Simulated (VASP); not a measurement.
SnO2: single point with r2SCAN

The system is SnO2.

```
CELL_PARAMETERS angstrom
0.00000 3.70617 4.35495
-3.20964 -1.85309 4.35495
3.20964 -1.85309 4.35495
ATOMIC_POSITIONS crystal
Sn 0.49541 0.49541 0.49541
Sn 0.50000 0.00000 0.00000
Sn 0.00000 0.00000 0.50000
Sn 0.00000 0.50000 0.00000
O 0.24125 0.24125 0.24125
O 0.24125 0.74125 0.74125
O 0.74125 0.74125 0.24125
O 0.74125 0.24125 0.74125
O 0.75875 0.75875 0.75875
O 0.75875 0.25875 0.25875
O 0.25875 0.25875 0.75875
O 0.25875 0.75875 0.25875
```

This cell differs from its parent crystal: atom 1 (Sn) moved -0.060 Å along Cartesian [0 0 1].

| Quantity | Value |
| --- | --- |
| Program | VASP 6.6.1 |
| Task | single point |
| Functional | r2SCAN |
| Potentials or basis | VASP PAW PBE potentials, release 64 (Sn_d, O) |
| Cutoff | 520 eV |
| k mesh | 6 × 6 × 6 |
| Occupations | gaussian, width 0.05 eV |
| Spin | no spin polarisation |

```
Pressure               : 1.2 GPa
Largest force          : 0.729 eV/Å
Band gap on the k mesh : 2.38 eV
```

Forces in eV/Å, atoms in the order of the input:
```
Sn   0.000  0.000  0.729
Sn   0.000  0.212  0.131
Sn   0.183 -0.106  0.131
Sn  -0.183 -0.106  0.131
O    0.000  0.000  0.062
O    0.000  0.147 -0.088
O    0.127 -0.073 -0.088
O   -0.127 -0.073 -0.088
O    0.000  0.000 -0.118
O    0.000  0.179 -0.267
O    0.155 -0.090 -0.267
O   -0.155 -0.090 -0.267
```

Stress tensor (GPa, compression positive):
```
1.60 0.00 0.00
0.00 1.60 0.00
0.00 0.00 0.41
```

Levels at points of the mesh, in eV from the valence-band top:
```csv
k point,band 49,band 50,band 51,band 52,band 53,band 54,band 55,band 56
"(0.00, 0.00, 0.00)",-0.13,-0.05,-0.05,0.00,2.38,5.81,5.81,5.81
"(0.50, 0.00, 0.00)",-0.40,-0.37,-0.13,-0.05,5.00,5.03,6.66,6.67
"(0.50, 0.50, 0.00)",-0.60,-0.57,-0.14,-0.12,5.39,5.42,6.64,6.64
"(0.50, 0.50, 0.50)",-0.98,-0.84,-0.84,-0.84,4.15,6.32,6.33,6.33
```

It took 21 min on 1 thread of Intel(R) Xeon(R) Platinum 8488C (Sapphire Rapids), on a shared host, peak memory 0.5 GiB.

Caveat: the cell differs from its parent crystal (atom 1 (Sn) moved -0.060 Å along Cartesian [0 0 1]); the PAW data sets were made with another functional, which shifts forces and pressure a little; spin-orbit coupling is left out, which moves the levels of the heavy elements.
